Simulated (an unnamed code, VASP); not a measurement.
# One calculation of Pd3I, two programs

File INCAR:

```
ALGO = Normal ; EDIFF = 1E-6
ENCUT = 520 ; GGA = PE
ISIF = 2 ; ISMEAR = -1
LASPH = T ; LCHARG = F
LREAL = F ; LWAVE = F
NBANDS = 26 ; NELM = 100
PREC = Accurate ; SIGMA = 0.05
```

Contents of KPOINTS:

```
k-points
0
Gamma
  9 9 9
```

POSCAR

```
Pd3I
1.0
   -2.1179326187      2.1179326187      3.8235264164
    2.1179326187     -2.1179326187      3.8235264164
    2.1179326187      2.1179326187     -3.8235264164
I Pd
1 3
Direct
    0.0000000000      0.0000000000      0.0000000000
    0.5000000000      0.5000000000      0.0000000000
    0.2500000000      0.7500000000      0.5000000000
    0.7500000000      0.2500000000      0.5000000000
```

input.yaml

```yaml
crystal:
  lattice:
    - [-2.1179326187, 2.1179326187, 3.8235264164]
    - [2.1179326187, -2.1179326187, 3.8235264164]
    - [2.1179326187, 2.1179326187, -3.8235264164]
  atoms:
    - { symbol: I, position: [0.0, 0.0, 0.0] }
    - { symbol: Pd, position: [0.5, 0.5, 0.0] }
    - { symbol: Pd, position: [0.25, 0.75, 0.5] }
    - { symbol: Pd, position: [0.75, 0.25, 0.5] }
hamiltonian:
  xc: pbe
  pseudopotentials: { kind: paw }
kpoints:
  mp_grid: { grid: [9, 9, 9] }
scf:
  occupations: { method: fermi_dirac, width: 0.05 }
output:
  forces: true
  stress: true
  eigenvalues: true
```

Alike in both runs: task single point; functional PBE; k mesh 9 × 9 × 9; occupations fermi-dirac, width 0.05 eV; no spin polarisation.

```csv
,VASP,unnamed code
version,VASP 6.6.1,unnamed code
potentials or method,"VASP PAW PBE potentials, release 64 (I, Pd)",unnamed-code PAW
plane-wave cutoff (eV),520,420
valence electrons in the cell,37,71
```

VASP gave:

```
gap on the k mesh at the Fermi level (eV)                     : none
pressure (GPa)                                                : 4.7
traceless stress, the component that is largest in VASP (GPa) : -0.05
```

Problem. Estimate the unnamed code's values.

Solution. gap on the k mesh at the Fermi level (eV): none; pressure (GPa): 4.8; traceless stress, the component that is largest in VASP (GPa): -0.04.

A gap of «none» marks a metal or a gap that the smearing closes. With one functional, cell and mesh, what is left measures potentials, basis and numerics. VASP's potentials hold 37 valence electrons a cell and the unnamed code's 71, so a difference there can come from the potentials and not from the codes.

Neither program's run includes spin-orbit coupling.

Run times:

|  | VASP | unnamed code |
| --- | --- | --- |
| wall time | not given | 4.7 s |
| run on | 1 core | 2 threads |
| processor | Intel Xeon Platinum 8559C (Emerald Rapids) | Arm Neoverse V2 |
| launch command | `mpirun -np 1 vasp_std > vasp.out` | `dft run input.yaml --threads 2 --pin off --max-ram 5120MiB --backend cpu --events-out ev --progress --plain --runs-dir out` |

Each time is that of a single run on a host shared with other jobs, which can slow it. A run may also have computed things that aren't shown. The unnamed code was a development build. These times show the scale of the cost.
